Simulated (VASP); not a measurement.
Runs of VASP 6.6.1 on Cr. It takes space group P6_3/mmc (No. 194, hexagonal). The conventional cell has a = 2.714 Å, b = 2.714 Å, c = 4.410 Å, α = 90.00°, β = 90.00°, γ = 120.00°. Within 3.6 Å of Cr (site symmetry -6m2) lie 12 Cr at 2.71 Å. This isn't the form of Cr at room conditions, which is bcc.

```tsv
spin	fixed moment (μB)	pressure (GPa)	moment (μB)
collinear, ferromagnetic start	0.56	-38.9	0.56
collinear, ferromagnetic start	0.95	-38.5	0.95
collinear, zero start	0.0	(b)	0.00
collinear, ferromagnetic start	0.78	(a)	0.78
collinear, ferromagnetic start	-	-38.5	1.00
collinear	0.28	-39.1	0.28
```

Alike in all rows: task single point; level LDA; potentials or basis VASP PAW LDA potentials, release 64 (Cr_pv); cell as given; k mesh 12 × 12 × 7; cutoff (eV) 520; smearing fermi-dirac 0.03 eV.

Problem. Fill in the values left out.

Solution. (a) -38.7; (b) -39.2.

Caveats: the total moment is fixed, so each spin has its own Fermi level and the state may be an excited one (at least some runs); the stress differs along the axes, from -42 to -34 GPa (at least some runs); the stress differs along the axes, from -41 to -34 GPa (at least some runs); the total moment is fixed, so each spin has its own Fermi level (at least some runs); an empty level that is flat over the whole mesh can mark a ghost state of the potentials, or a narrow d or f band (at least some runs).

Timing: 6 timed runs behind this (LDA single point; inputs of 2 atoms) needed 75 s to 1.7 min of wall time each (median 82 s), on one MPI rank of Intel Xeon Platinum 8175M (Skylake/Cascade Lake). Launch command: `mpirun -np 1 vasp_std > vasp.out`. The machines were shared, so the times are rough.
